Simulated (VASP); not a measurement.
A run of VASP 6.6.1 is set up as follows.

INCAR

```
ALGO     = Normal         # electronic algorithm
EDIFF    = 1E-6           # SCF threshold, eV
ENCUT    = 500            # plane-wave cutoff, eV
GGA      = PS             # functional
GGA_COMPAT= F            
ISIF     = 2              # what is computed and relaxed
ISMEAR   = -1             # smearing method
LASPH    = T              # aspherical terms in the spheres
LCHARG   = T              # write CHGCAR
LELF     = T              # ELF
LREAL    = F              # projectors in reciprocal space
LVHAR    = T            
LWAVE    = F              # write WAVECAR
NBANDS   = 17             # bands
NELM     = 120            # most SCF steps
PREC     = Accurate       # precision mode
SIGMA    = 0.0783         # smearing width, eV
```

The input KPOINTS:

```
k-points
0
Gamma
  6 6 6
```

POSCAR

```
MoS
1.0
    0.0000000000      2.6629582900      2.6629582900
    2.6629582900      0.0000000000      2.6629582900
    2.6629582900      2.6629582900      0.0000000000
S Mo
1 1
Direct
    0.5000000000      0.5000000000      0.5000000000
    0.0000000000      0.0000000000      0.0000000000
```

Potentials or basis: VASP PAW PBE potentials, release 64 (S, Mo_sv).

Run with:

```bash
$ cat potpaw_PBE.64/S/POTCAR potpaw_PBE.64/Mo_sv/POTCAR > POTCAR
$ mpirun -np 1 vasp_std > vasp.out
```

Problem. Predict the band gap on the k mesh.

Solution. Zero (bands 10 and 11 overlap by 1.80 eV).

Problem. Estimate the pressure.

Solution. -26.6 GPa.

Caveat: the cell stands under tension; the PAW data sets were made with another functional, which shifts forces and pressure a little.

Time and hardware: the PBEsol single point behind this (2 atoms in its input) needed 8.8 s of wall time on one MPI rank of Intel Xeon (Emerald Rapids). The host was shared with other jobs, which can slow a run.
